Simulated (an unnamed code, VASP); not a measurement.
**One calculation of HPbNO4, two programs**

The input INCAR:

```
PREC     = Accurate       # precision mode
ENCUT    = 520            # plane-wave cutoff, eV
EDIFF    = 1E-7           # SCF threshold, eV
ISMEAR   = -1             # smearing method
SIGMA    = 0.05           # smearing width, eV
LREAL    = False          # projectors in reciprocal space
LASPH    = True           # aspherical terms in the spheres
NELM     = 60             # most SCF steps
ALGO     = Normal         # electronic algorithm
ISIF     = 2              # what is computed and relaxed
LWAVE    = False          # write WAVECAR
LCHARG   = False          # write CHGCAR
GGA      = PE             # functional
NBANDS   = 31             # bands
```

Contents of KPOINTS:

```
Automatic mesh
0
Gamma
  5 5 4
```

Contents of POSCAR:

```
HPbNO4
1.0
    4.1710463991      0.1104238701      0.1670413083
    1.9031405521      3.8652029715      0.1248364847
    1.7490318587      1.2441831024      6.3298891811
H Pb N O
1 1 1 4
Direct
    0.8914500000      0.6820200000      0.6279600000
    0.1442600000      0.9287200000      0.8835200000
    0.2567000000      0.2886100000      0.3017100000
    0.8310800000      0.6505600000      0.7840500000
    0.3869400000      0.2238000000      0.1129500000
    0.3110400000      0.0357600000      0.4585600000
    0.0772600000      0.6063300000      0.3227500000
```

Contents of input.yaml:

```yaml
crystal:
  lattice:
    - [4.1710463991, 0.1104238701, 0.1670413083]
    - [1.9031405521, 3.8652029715, 0.1248364847]
    - [1.7490318587, 1.2441831024, 6.3298891811]
  atoms:
    - { symbol: H, position: [0.89145, 0.68202, 0.62796] }
    - { symbol: Pb, position: [0.14426, 0.92872, 0.88352] }
    - { symbol: "N", position: [0.2567, 0.28861, 0.30171] }
    - { symbol: O, position: [0.83108, 0.65056, 0.78405] }
    - { symbol: O, position: [0.38694, 0.2238, 0.11295] }
    - { symbol: O, position: [0.31104, 0.03576, 0.45856] }
    - { symbol: O, position: [0.07726, 0.60633, 0.32275] }
kpoints:
  mp_grid: { grid: [5, 5, 4] }
scf:
  occupations: { method: fermi_dirac, width: 0.05 }
hamiltonian:
  xc: pbe
  pseudopotentials: { kind: all_electron, lapw: { basis_error: 0.003 } }
output:
  forces: true
  stress: true
  eigenvalues: true
```

Change from the starting cell: volume scaled by 0.98.

Alike in both runs: task single point; functional PBE; k mesh 5 × 5 × 4; occupations fermi-dirac, width 0.05 eV; no spin polarisation.

|  | VASP | unnamed code |
| --- | --- | --- |
| version | VASP 6.6.1 | unnamed code |
| potentials or method | VASP PAW PBE potentials, release 64 (H, Pb_d, N, O), cutoff 520 eV | all-electron LAPW, scalar-relativistic |

|  | VASP | unnamed code | unnamed code less VASP |
| --- | --- | --- | --- |
| gap on the k mesh at the Fermi level (eV) | 2.86 | 2.89 | +0.032 |
| least direct gap on the mesh (eV) | 2.86 | 2.90 | +0.033 |
| pressure (GPa) | 2.6 | 1.9 | -0.75 |
| traceless stress, the component that is largest in VASP (GPa) | -2.11 | -1.13 | +0.982 |
| rms of the force components (eV/Å) | 0.376 | 0.196 | -0.1808 |

Atom by atom the forces differ by 0.183 eV/Å (rms over components). The unnamed code ran all-electron here, and VASP with PAW potentials.

Spin-orbit coupling is off throughout. Noted on VASP's run: the standard files for N, O and F lose accuracy on very short bonds.

Time and hardware:

- unnamed code: 58 s of wall time on 8 threads of an Intel Xeon Platinum 8488C (Sapphire Rapids), started by `dft run input.yaml --threads 8 --pin off --max-ram 24576MiB --backend cpu --events-out ev --progress --plain --runs-dir out`.

Each run was timed once on a host shared with other jobs, which can slow it. A time includes anything else that the run computed. The unnamed code was a development build. These times show the scale of the cost.
